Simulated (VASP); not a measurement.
The system is Co.

```xyz
1
Lattice="0.0000 1.7691 1.7691 1.7691 0.0000 1.7691 1.7691 1.7691 0.0000" Properties=species:S:1:pos:R:3 pbc="T T T"
Co    0.0000    0.0000    0.0000
```

```yaml
Program: VASP 6.6.1
Task: relaxation of cell and atoms
Functional: PBEsol
Potentials_or_basis: VASP PAW PBE potentials, release 64 (Co)
Cutoff: 600 eV
k_mesh: 15 × 15 × 15
Occupations: fermi-dirac, width 0.1 eV
Spin: no spin polarisation
```

At the start: pressure -24.8 GPa; volume 11.07 Å³/atom.

**Question.** Where does the relaxation end?

**Answer.** Over 7 steps the energy falls by 104.7 meV/atom and the volume is 9.87 Å³/atom (-10.9 %); space group Fm-3m (No. 225, to 0.05 Å).

The path:
| step | energy change (eV) | largest force (eV/Å) | pressure (GPa) | volume (Å³) |
| --- | --- | --- | --- | --- |
| 1 | 0.0000 | 0.0000 | -24.80 | 11.07 |
| 2 | 0.1016 | 0.0000 | 57.50 | 8.55 |
| 3 | -0.1045 | 0.0000 | -1.10 | 9.91 |
| 4 | -0.1046 | 0.0000 | -0.21 | 9.87 |
| 5 | -0.1046 | 0.0000 | 0.46 | 9.85 |
| 6 | -0.1046 | 0.0000 | -0.60 | 9.89 |
| 7 | -0.1047 | 0.0000 | 0.01 | 9.87 |

Final structure:
```
Co
1.0
     0.00000    1.70237    1.70237
     1.70237    0.00000    1.70237
     1.70237    1.70237    0.00000
Co
1
Direct
  0.00000 0.00000 0.00000
```

Caveat: the PAW data sets were made with another functional, which shifts forces and pressure a little; the run has no spin polarisation.

The PBEsol cell relaxation behind this needed 50 s of wall time on one MPI rank of Intel Xeon Platinum 8259CL (Skylake/Cascade Lake). The command was `mpirun -np 1 vasp_std > vasp.out`. The host was shared with other jobs, which can slow a run.
